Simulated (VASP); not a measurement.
# S (R-3m) in VASP: a series of runs

Runs on S. Level: PBEsol. Tasks: single point, relaxation of cell and atoms.

All numbers are computed with VASP 6.6.1; they aren't measurements. Logs are shortened: lines on timing, memory, paths and dates and some standing lists are left out, and cuts for length are marked.

### Step 1. The cell of the first run

It takes space group R-3m (No. 166, trigonal). The conventional cell has a = 3.362 Å, b = 3.362 Å, c = 2.645 Å, α = 90.00°, β = 90.00°, γ = 120.00°. Within 2.8 Å of S (site symmetry -3m) lie 14 S at 2.13 to 2.65 Å.

### Step 2. Single point, PBEsol

INCAR

```
SYSTEM = S
  ALGO = Normal
  EDIFF = 1E-6
  ENCUT = 500
  GGA = PS
  GGA_COMPAT = .False.
  ISIF = 2
  ISMEAR = -1
  LASPH = .True.
  LCHARG = .False.
  LREAL = .False.
  LWAVE = .False.
  NBANDS = 9
  NELM = 120
  PREC = Accurate
  SIGMA = 0.1
```

KPOINTS

```
k-points
0
Gamma
  21 21 21
  0 0 0
```

POSCAR

```
S
1.0
    1.6811779785      0.9706285585      0.8816693056
   -1.6811779785      0.9706285585      0.8816693056
    0.0000000000     -1.9412571169      0.8816693056
S
1
Direct
    0.0000000000      0.0000000000      0.0000000000
```

Potentials or basis: VASP PAW PBE potentials, release 64 (S).

Started as:

```
$ cat potpaw_PBE.64/S/POTCAR > POTCAR
$ mpirun -np 1 vasp_std > vasp.out
```

OUTCAR:

```text
SYSTEM = S
   EDIFF = 1E-6
   ENCUT = 500
   GGA = PS
   ISIF = 2
   ISMEAR = -1
   LASPH = .True.
   LREAL = .False.
   NELM = 120
   PREC = Accurate

 ion  position               nearest neighbor table
   1  0.000  0.000  0.000-

  LATTYP: Found a trigonal (rhomboedric) cell.
 ALAT       =     2.1320928588
 COS(alpha) =    -0.2434981681

  Lattice vectors:

 A1 = (   1.6811779785,   0.9706285585,   0.8816693056)
 A2 = (  -1.6811779785,   0.9706285585,   0.8816693056)
 A3 = (   0.0000000000,  -1.9412571169,   0.8816693056)

Analysis of symmetry for initial positions (statically):
=====================================================================
 Subroutine PRICEL returns:
 Original cell was already a primitive cell.

 Routine SETGRP: Setting up the symmetry group for a
 trigonal (rhombohedral) supercell.

 Subroutine GETGRP returns: Found 12 space group operations
 (whereof 12 operations were pure point group operations)
 out of a pool of 12 trial point group operations.

The static configuration has the point symmetry D_3d.

Analysis of symmetry for dynamics (positions and initial velocities):
=====================================================================
 Subroutine PRICEL returns:
 Original cell was already a primitive cell.

 Routine SETGRP: Setting up the symmetry group for a
 trigonal (rhombohedral) supercell.

 Subroutine GETGRP returns: Found 12 space group operations
 (whereof 12 operations were pure point group operations)
 out of a pool of 12 trial point group operations.

The dynamic configuration has the point symmetry D_3d.

 Subroutine INISYM returns: Found 12 space group operations
 (whereof 12 operations are pure point group operations),
 and found     1 'primitive' translations

----------------------------------------------------------------------------------------

                                     Primitive cell

  volume of cell :       8.6322

  direct lattice vectors                    reciprocal lattice vectors
     1.681177979  0.970628558  0.881669306     0.297410510  0.171710038  0.378070702
    -1.681177979  0.970628558  0.881669306    -0.297410510  0.171710038  0.378070702
     0.000000000 -1.941257117  0.881669306     0.000000000 -0.343420076  0.378070702

  length of vectors
     2.132092859  2.132092859  2.132092859     0.510759047  0.510759047  0.510759047

  position of ions in fractional coordinates (direct lattice)
     0.000000000  0.000000000  0.000000000

  ion indices of the primitive-cell ions
   primitive index   ion index
                 1           1

----------------------------------------------------------------------------------------

 KPOINTS: k-points

Automatic generation of k-mesh.
 Grid dimensions read from file:
 generate k-points for:   21   21   21

 Generating k-lattice:

  Cartesian coordinates                     Fractional coordinates (reciprocal lattice)
     0.014162405  0.008176668  0.018003367     0.047619048  0.000000000  0.000000000
    -0.014162405  0.008176668  0.018003367     0.000000000  0.047619048  0.000000000
     0.000000000 -0.016353337  0.018003367    -0.000000000 -0.000000000  0.047619048

  Length of vectors
     0.024321859  0.024321859  0.024321859

  Shift w.r.t. Gamma in fractional coordinates (k-lattice)
     0.000000000  0.000000000  0.000000000

 Subroutine IBZKPT returns following result:
 ===========================================

 Found    891 irreducible k-points:

 Following reciprocal coordinates:
            Coordinates               Weight
  0.000000  0.000000  0.000000      1.000000
  0.047619  0.000000  0.000000      6.000000
  0.095238  0.000000  0.000000      6.000000
  0.142857  0.000000 -0.000000      6.000000
  0.190476  0.000000  0.000000      6.000000
  0.238095  0.000000  0.000000      6.000000
[... 16 lines left out ...]
 -0.428571  0.047619  0.000000     12.000000
 -0.380952  0.047619 -0.000000     12.000000
 [... further k-points ...]
   k-points           NKPTS =    891   k-points in BZ     NKDIM =    891   number of bands    NBANDS=      9
   number of dos      NEDOS =    301   number of ions     NIONS =      1
   total plane-waves  NPLWV =   4096
   dimension x,y,z NGX =    16 NGY =   16 NGZ =   16
   dimension x,y,z NGXF=    32 NGYF=   32 NGZF=   32
   ions per type =               1
   NGX,Y,Z   is equivalent  to a cutoff of  12.48, 12.48, 12.48 a.u.
   NGXF,Y,Z  is equivalent  to a cutoff of  24.95, 24.95, 24.95 a.u.
 SYSTEM =  S
   PREC   = accura    normal or accurate (medium, high low for compatibility)
   ISTART =      0    job   : 0-new  1-cont  2-samecut
   ICHARG =      2    charge: 1-file 2-atom 10-const
   ISPIN  =      1    spin polarized calculation?
   LNONCOLLINEAR =      F non collinear calculations
   LSORBIT =      F    spin-orbit coupling
   LASPH  =      T    aspherical Exc in radial PAW
   ENCUT  =  500.0 eV  36.75 Ry    6.06 a.u.   3.89  3.89  3.89*2*pi/ulx,y,z
   NELM   =    120;   NELMIN=  2; NELMDL= -5     # of ELM steps
   EDIFF  = 0.1E-05   stopping-criterion for ELM
   LREAL  =      F    real-space projection
   EDIFFG = 0.1E-04   stopping-criterion for IOM
   NSW    =      0    number of steps for IOM
   IBRION =     -1    ionic relax: 0-MD 1-quasi-New 2-CG
   NFREE  =      0    steps in history (QN), initial steepest desc. (CG)
   ISIF   =      2    stress and relaxation
   ISYM   =      2    0-nonsym 1-usesym 2-fastsym
   POTIM  = 0.5000    time-step for ionic-motion
   TEBEG  =    0.0;   TEEND  =   0.0 temperature during run
   PSTRESS=    0.0 pullay stress
   NELECT =       6.0000    total number of electrons
   NUPDOWN=      -1.0000    fix difference up-down
   EMIN   =  10.00;   EMAX   =-10.00  energy-range for DOS
   EFERMI =   0.00;   METHOD = LEGACY
   ISMEAR =    -1;   SIGMA  =   0.10  broadening in eV -4-tet -1-fermi 0-gaus
   EFERMI_NEDOS =   21; number of points for ismear=-14 and -15
   IALGO  =     38    algorithm
   IMIX   =      4    mixing-type and parameters
     AMIX     =   0.40;   BMIX     =  1.00
     AMIX_MAG =   1.60;   BMIX_MAG =  1.00
  volume/ion in A,a.u.               =       8.63        58.25
  Fermi-wavevector in a.u.,A,eV,Ry     =   1.450165  2.740414 28.612749  2.102978
  Thomas-Fermi vector in A             =   2.567808
   LORBIT       =      0    0 simple, 1 ext, 2 COOP (PROOUT), +10 PAW based schemes
   GGA     = PS    functional components
   LHFCALC =     F    Hartree Fock is set to
   AEXX    =    0.0000 exact exchange contribution
   IVDW    =     0    specifies the selected vdW correction
   LEPSILON=     F    determine dielectric tensor
   LRPA    =     F    only Hartree local field effects (RPA)
 non-spin polarized calculation
  energy-cutoff  :      500.00
  volume of cell :        8.63
 maximum number of plane-waves:       231
   NGX =  7   NGY =  7   NGZ =  7

 number of electron       6.0000002 magnetization

 Free energy of the ion-electron system (eV)
  ---------------------------------------------------
  ext. energy  EPLUGINS =         0.00000000
  ---------------------------------------------------
  free energy    TOTEN  =        -1.69120125 eV

  energy without entropy =       -1.68197797  energy(sigma->0) =       -1.68658961

 E-fermi :  19.2842     XC(G=0): -14.2167

 val. band max:       19.2686765007   @ k =  -0.1905   0.1429   0.0476
 cond. band min:      19.2908467564   @ k =  -0.1905   0.2381   0.1429
 fundamental gap:      0.0221702557
 Fermi energy:        19.2842179523

 k-point     1 :       0.0000    0.0000    0.0000
  band No.  band energies     occupation
      1      -6.4312      2.00000
      2      23.5876      0.00000
      3      26.7954      0.00000
      4      26.7954      0.00000
      5      27.5593      0.00000
      6      27.5593      0.00000
      7      35.0417      0.00000
      8      41.1324      0.00000
      9      41.1324      0.00000

 k-point     2 :       0.0476    0.0000    0.0000
  band No.  band energies     occupation
      1      -6.3490      2.00000
      2      23.0918      0.00000
      3      25.1697      0.00000
      4      26.4107      0.00000
      5      27.9695      0.00000
      6      29.5129      0.00000
      7      35.1347      0.00000
      8      40.6645      0.00000
      9      40.7568      0.00000

 k-point     3 :       0.0952    0.0000    0.0000
  band No.  band energies     occupation
      1      -6.1025      2.00000
      2      21.2554      0.00000
      3      24.3241      0.00000
      4      25.8586      0.00000
      5      28.5696      0.00000
      6      31.6943      0.00000
      7      35.2869      0.00000
      8      39.7249      0.00000
      9      40.1874      0.00000

 k-point     4 :       0.1429    0.0000   -0.0000
  band No.  band energies     occupation
      1      -5.6926      2.00000
      2      18.8586      1.97205
      3      23.9572      0.00000
      4      25.3723      0.00000
      5      29.0413      0.00000
      6      33.5676      0.00000
      7      35.2735      0.00000
      8      38.8887      0.00000
      9      40.1306      0.00000
[... 205 lines left out ...]
 k-point    22 :      -0.4762    0.0476    0.0000
  band No.  band energies     occupation
      1       0.8728      2.00000
      2       4.6251      2.00000
      3      22.3544      0.00000
      4      24.6370      0.00000
      5      27.0212      0.00000
      6      30.8068      0.00000
      7      42.2789      0.00000
      8      44.0649      0.00000
      9      46.9876      0.00000

 k-point    23 :      -0.4286    0.0476    0.0000
  band No.  band energies     occupation
      1      -0.3626      2.00000
      2       6.2418      2.00000
      3      22.6998      0.00000
      4      25.1457      0.00000
      5      26.7805      0.00000
      6      30.7717      0.00000
      7      40.9841      0.00000
      8      43.0109      0.00000
      9      45.6636      0.00000

 k-point    24 :      -0.3810    0.0476   -0.0000
  band No.  band energies     occupation
      1      -1.6052      2.00000
      2       8.1540      2.00000
      3      23.0428      0.00000
      4      25.6781      0.00000
      5      26.7326      0.00000
      6      30.9412      0.00000
      7      39.5797      0.00000
      8      41.5405      0.00000
      9      44.4581      0.00000

 [... further k-points ...]
[... 5 lines left out ...]
  --------------------------------------------------------------------------------------
  -------------------------------------------------------------------------------------
  Total        8.6293537      8.6293537      8.5833229      0.0000000      0.0000000      0.0000000
  in kB     1601.6408068   1601.6408068   1593.0973119      0.0000000      0.0000001      0.0000000
  external PRESSURE =    1598.7929752 kB  Pullay stress =       0.0000000 kB

 VOLUME and BASIS-vectors are now :
 -----------------------------------------------------------------------------
  energy-cutoff  :      500.00
  volume of cell :        8.63
      direct lattice vectors                 reciprocal lattice vectors
     1.681177979  0.970628558  0.881669306     0.297410510  0.171710038  0.378070702
    -1.681177979  0.970628558  0.881669306    -0.297410510  0.171710038  0.378070702
     0.000000000 -1.941257117  0.881669306     0.000000000 -0.343420076  0.378070702

 POSITION                                       TOTAL-FORCE (eV/Angst)
 -----------------------------------------------------------------------------------
      0.00000      0.00000      0.00000         0.000000      0.000000      0.000000
 -----------------------------------------------------------------------------------
    total drift:                               -0.000000      0.000000      0.000000

  FREE ENERGIE OF THE ION-ELECTRON SYSTEM (eV)
  ---------------------------------------------------
  free  energy   TOTEN  =        -1.6912012491 eV

  energy  without entropy=       -1.6819779696  energy(sigma->0) =       -1.68658961
```

Run time: 21 s. Hardware: 1 thread of Intel Xeon 8481C, shared host; peak memory 0.16 GiB.

What came out:

```yaml
Free_energy: -1.6912 eV
Pressure: 159.9 GPa
Band_gap_on_the_k_mesh: zero (bands 3 and 4 overlap by 14.48 eV)
```

Caveat: the cell stands under pressure; the PAW data sets were made with another functional, which shifts forces and pressure a little.

[end of part 1 of 2]

The gap in the log of VASP goes by the Fermi energy; the results here count the filled bands.